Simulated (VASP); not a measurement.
# P3N2 (R-3c) in VASP: notebook, part 2 of 2

VASP 6.6.1. Earlier steps stand in the parts before.

## 4. Relaxation of cell and atoms, PBE

INCAR

```
  ALGO = Normal
  EDIFF = 1E-7
  EDIFFG = -0.04
  ENCUT = 600
  GGA = PE
  IBRION = 2
  ISIF = 3
  ISMEAR = 0
  LASPH = T
  LCHARG = F
  LREAL = F
  LWAVE = F
  NELM = 100
  NSW = 90
  PREC = Accurate
  SIGMA = 0.1
```

KPOINTS

```
k-points
0
Gamma
  6 6 6
```

POSCAR

```
P3N2
1.0
    2.7697445294      1.5991127496      5.0413509778
   -2.7697445294      1.5991127496      5.0413509778
    0.0000000000     -3.1982254994      5.0413509778
P N
6 4
Direct
    0.0562500000      0.4437500000      0.7500000000
    0.7500000000      0.0562500000      0.4437500000
    0.4437500000      0.7500000000      0.0562500000
    0.9437500000      0.5562500000      0.2500000000
    0.2500000000      0.9437500000      0.5562500000
    0.5562500000      0.2500000000      0.9437500000
    0.8521800000      0.8521800000      0.8521800000
    0.6478200000      0.6478200000      0.6478200000
    0.1478200000      0.1478200000      0.1478200000
    0.3521800000      0.3521800000      0.3521800000
```

Potentials or basis: VASP PAW PBE potentials, release 64 (P, N).

On the command line:

```console
$ cat potpaw_PBE.64/P/POTCAR potpaw_PBE.64/N/POTCAR > POTCAR
$ mpirun -np 1 vasp_std > vasp.out
```

OUTCAR:

```text
EDIFF = 1E-7
   EDIFFG = -0.04
   ENCUT = 600
   GGA = PE
   IBRION = 2
   ISIF = 3
   ISMEAR = 0
   LASPH = T
   LREAL = F
   NELM = 100
   NSW = 90
   PREC = Accurate

 ion  position               nearest neighbor table
   1  0.056  0.444  0.750-   9 2.16  10 2.16   7 2.29   8 2.29   2 2.94   3 2.94
   2  0.750  0.056  0.444-  10 2.16   9 2.16   8 2.29   7 2.29   1 2.94   3 2.94
   3  0.444  0.750  0.056-   9 2.16  10 2.16   7 2.29   8 2.29   1 2.94   2 2.94
   4  0.944  0.556  0.250-   7 2.16   8 2.16   9 2.29  10 2.29   6 2.94   5 2.94
   5  0.250  0.944  0.556-   8 2.16   7 2.16  10 2.29   9 2.29   4 2.94   6 2.94
   6  0.556  0.250  0.944-   7 2.16   8 2.16   9 2.29  10 2.29   4 2.94   5 2.94
   7  0.852  0.852  0.852-   6 2.16   5 2.16   4 2.16   1 2.29   3 2.29   2 2.29
   8  0.648  0.648  0.648-   5 2.16   6 2.16   4 2.16   1 2.29   2 2.29   3 2.29
   9  0.148  0.148  0.148-   3 2.16   2 2.16   1 2.16   4 2.29   6 2.29   5 2.29
  10  0.352  0.352  0.352-   2 2.16   3 2.16   1 2.16   4 2.29   5 2.29   6 2.29

  LATTYP: Found a trigonal (rhomboedric) cell.
 ALAT       =     5.9702484057
 COS(alpha) =     0.5695481095

  Lattice vectors:

 A1 = (   2.7697445294,   1.5991127496,   5.0413509778)
 A2 = (  -2.7697445294,   1.5991127496,   5.0413509778)
 A3 = (   0.0000000000,  -3.1982254994,   5.0413509778)

Analysis of symmetry for initial positions (statically):
[... 188 lines left out ...]
  ext. energy  EPLUGINS =         0.00000000
  ---------------------------------------------------
  free energy    TOTEN  =       -50.57614468 eV

  energy without entropy =      -50.54708850  energy(sigma->0) =      -50.56161659

------------------------ aborting loop because EDIFF is reached ----------------------------------------

  FORCE on cell =-STRESS in cart. coord.  units (eV):
  Direction    XX          YY          ZZ          XY          YZ          ZX
  --------------------------------------------------------------------------------------
  -------------------------------------------------------------------------------------
  Total       -6.4195889     -6.4195889     -6.3676811      0.0000000      0.0000000     -0.0000000
  in kB      -76.7716391    -76.7716391    -76.1508762      0.0000000      0.0000000     -0.0000000
  external PRESSURE =     -76.5647181 kB  Pullay stress =       0.0000000 kB
[... 1764 lines left out ...]
     30      12.9433      0.00000
     31      13.1152      0.00000

 [... further k-points ...]

[... ionic steps 4 to 51 ...]

--------------------------------------- Ionic step       52  -------------------------------------------

 number of electron      50.0000003 magnetization

------------------------ aborting loop because EDIFF is reached ----------------------------------------
[... 83 lines left out ...]
--------------------------------------- Ionic step       54  -------------------------------------------

 number of electron      50.0000002 magnetization

 Free energy of the ion-electron system (eV)
  ---------------------------------------------------
  ext. energy  EPLUGINS =         0.00000000
  ---------------------------------------------------
  free energy    TOTEN  =       -61.45213659 eV

  energy without entropy =      -61.44483866  energy(sigma->0) =      -61.44848763

 E-fermi :  11.0707     XC(G=0): -12.0094

 val. band max:       11.0070991486   @ k =   0.3333   0.1667  -0.0000
 cond. band min:      11.0847774753   @ k =  -0.3333   0.1667   0.0000
 fundamental gap:      0.0776783267
 Fermi energy:        11.0707287612
[... 853 lines left out ...]
  FREE ENERGIE OF THE ION-ELECTRON SYSTEM (eV)
  ---------------------------------------------------
  free  energy   TOTEN  =       -61.4521365938 eV

  energy  without entropy=      -61.4448386616  energy(sigma->0) =      -61.44848763

 reached required accuracy - stopping structural energy minimisation
```

CONTCAR:

```text
P3N2
   1.00000000000000
     3.1341267314326435    1.8094889120641977    3.0324690612251639
    -3.1341267314326435    1.8094889120641977    3.0324690612251639
    -0.0000000000000001   -3.6189778242587054    3.0324690611931078
  P               N
     6     4
Direct
     0.2500446245900249    0.2499553754099751    0.7500000000000000
     0.7499999999999117    0.2500446245899366    0.2499553754101517
     0.2499553754100635    0.7500000000000883    0.2500446245898483
     0.7499553754099748    0.7500446245900252    0.2500000000000000
     0.2500000000000882    0.7499553754100633    0.7500446245898479
     0.7500446245899367    0.2499999999999117    0.7499553754101522
     0.8293846559397087    0.8293846559397087    0.8293846559395225
     0.6706153440602914    0.6706153440602914    0.6706153440604775
     0.1706153440602916    0.1706153440602916    0.1706153440604774
     0.3293846559397081    0.3293846559397082    0.3293846559395227

  0.00000000E+00  0.00000000E+00  0.00000000E+00
  0.00000000E+00  0.00000000E+00  0.00000000E+00
  0.00000000E+00  0.00000000E+00  0.00000000E+00
  0.00000000E+00  0.00000000E+00  0.00000000E+00
  0.00000000E+00  0.00000000E+00  0.00000000E+00
  0.00000000E+00  0.00000000E+00  0.00000000E+00
  0.00000000E+00  0.00000000E+00  0.00000000E+00
  0.00000000E+00  0.00000000E+00  0.00000000E+00
  0.00000000E+00  0.00000000E+00  0.00000000E+00
  0.00000000E+00  0.00000000E+00  0.00000000E+00
```

Run time: 51 min. Hardware: 1 thread of Intel Xeon 6975P-C (Granite Rapids), shared host; peak memory 0.43 GiB.

Results:

- Free energy: -61.4521 eV
- Relaxed volume: 10.32 Å³/atom
- Relaxed cell: a = 4.722 Å, b = 4.722 Å, c = 4.722 Å, α = 83.18°, β = 83.18°, γ = 83.18°
- Space group after relaxing (to 0.1 Å): R-3m (No. 166)
- Energy gained by relaxing: 1087.6 meV/atom
- Ionic steps: 54
- Pressure after relaxing: 0.1 GPa
- Largest force after relaxing: 0.030 eV/Å
- Band gap on the k mesh: zero (bands 25 and 26 overlap by 3.12 eV)

Forces in eV/Å, atoms in the order of the input:
```
P   -0.002  0.000  0.000
P    0.001 -0.001  0.000
P    0.001  0.001  0.000
P    0.002  0.000  0.000
P   -0.001  0.001  0.000
P   -0.001 -0.001  0.000
N    0.000  0.000 -0.030
N    0.000  0.000  0.030
N    0.000  0.000  0.030
N    0.000  0.000 -0.030
```

Stress tensor (GPa, compression positive):
```
 0.13  0.00  0.00
 0.00  0.13  0.00
 0.00  0.00 -0.04
```

The path:
| step | energy change (eV) | largest force (eV/Å) | pressure (GPa) | volume (Å³) |
| --- | --- | --- | --- | --- |
| 1 | 0.0000 | 0.3454 | -7.66 | 133.97 |
| 3 | -0.3344 | 0.5393 | 1.12 | 121.87 |
| 5 | -0.8024 | 0.3015 | 1.50 | 118.12 |
| 7 | -0.8652 | 0.2053 | 2.09 | 116.58 |
| 9 | -0.9004 | 0.3225 | -1.39 | 120.04 |
| 11 | -1.2529 | 1.0808 | -2.59 | 122.99 |
| 13 | -2.9999 | 0.9046 | 3.92 | 136.85 |
| 15 | -3.0672 | 1.2084 | 2.34 | 134.76 |
| 17 | -3.1172 | 1.0879 | 2.79 | 135.92 |
| 19 | -3.1983 | 0.9828 | 3.22 | 137.74 |
| 21 | -3.6387 | 1.1523 | 1.61 | 140.05 |
| 23 | -5.2564 | 0.9689 | -5.07 | 149.11 |
| 25 | -5.6690 | 0.2997 | -8.87 | 154.61 |
| 27 | -6.4725 | 1.0406 | -7.51 | 144.25 |
| 29 | -6.6167 | 1.5018 | -6.98 | 140.73 |
| 31 | -7.8182 | 2.1877 | 7.09 | 115.97 |
| 33 | -8.8492 | 1.3707 | 5.75 | 109.66 |
| 35 | -8.9778 | 1.3661 | 15.81 | 95.78 |
| 37 | -9.0463 | 1.8924 | 19.60 | 94.04 |
| 39 | -9.1951 | 1.6710 | 35.61 | 88.99 |
| 41 | -9.3664 | 0.4098 | 35.21 | 89.52 |
| 43 | -10.7064 | 0.5153 | 6.23 | 99.73 |
| 45 | -10.7898 | 0.6863 | -0.81 | 103.43 |
| 47 | -10.8422 | 0.2386 | -0.23 | 103.55 |
| 49 | -10.8515 | 0.2073 | -0.24 | 103.53 |
| 51 | -10.8678 | 0.1047 | -0.03 | 103.25 |
| 53 | -10.8760 | 0.0420 | -0.02 | 103.23 |
| 54 | -10.8760 | 0.0299 | 0.08 | 103.19 |

Final structure:
```
P N
1.0
     3.13413    1.80949    3.03247
    -3.13413    1.80949    3.03247
     0.00000   -3.61898    3.03247
P N
6 4
Cartesian
  0.0003 -1.8095 3.7906
  1.5669 0.9050 3.7906
  -1.5672 0.9045 3.7906
  -0.0003 1.8095 5.3068
  -1.5669 -0.9050 5.3068
  1.5672 -0.9045 5.3068
  0.0000 0.0000 7.5453
  0.0000 0.0000 6.1009
  0.0000 0.0000 1.5522
  0.0000 0.0000 2.9965
```

Caveat: the volume moved by over 15 % at a fixed basis, so the end points are rough.

## 5. Summary

```csv
task,cell,cutoff (eV),gap on the mesh (eV),pressure (GPa),largest force (eV/Å)
single point,"a = 5.970 Å, angles 55.3°, 10 atoms, atomic positions A",520,none,-7.6,0.34
single point,"a = 8.368 Å, angles 38.8°, 10 atoms, atomic positions B",520,none,-0.4,0.11
relaxation of cell and atoms,"relaxed from a = 5.970 Å, angles 55.3°, 10 atoms, atomic positions A",600,none,0.1,0.03
```

Alike in all rows: level PBE; potentials or basis VASP PAW PBE potentials, release 64 (P, N); no spin polarisation; k mesh 6 × 6 × 6; smearing gaussian 0.1 eV.

Caveats: the cell stands under tension (at least some runs); this functional lacks dispersion, which holds the molecules together, so the pressure and a relaxed volume are unreliable (at least some runs); the volume moved by over 15 % at a fixed basis, so the end points are rough (at least some runs).

Total energies depend on the potentials used, so only differences within one code and one set of settings carry meaning.

The gap in the log of VASP goes by the Fermi energy; the results here count the filled bands.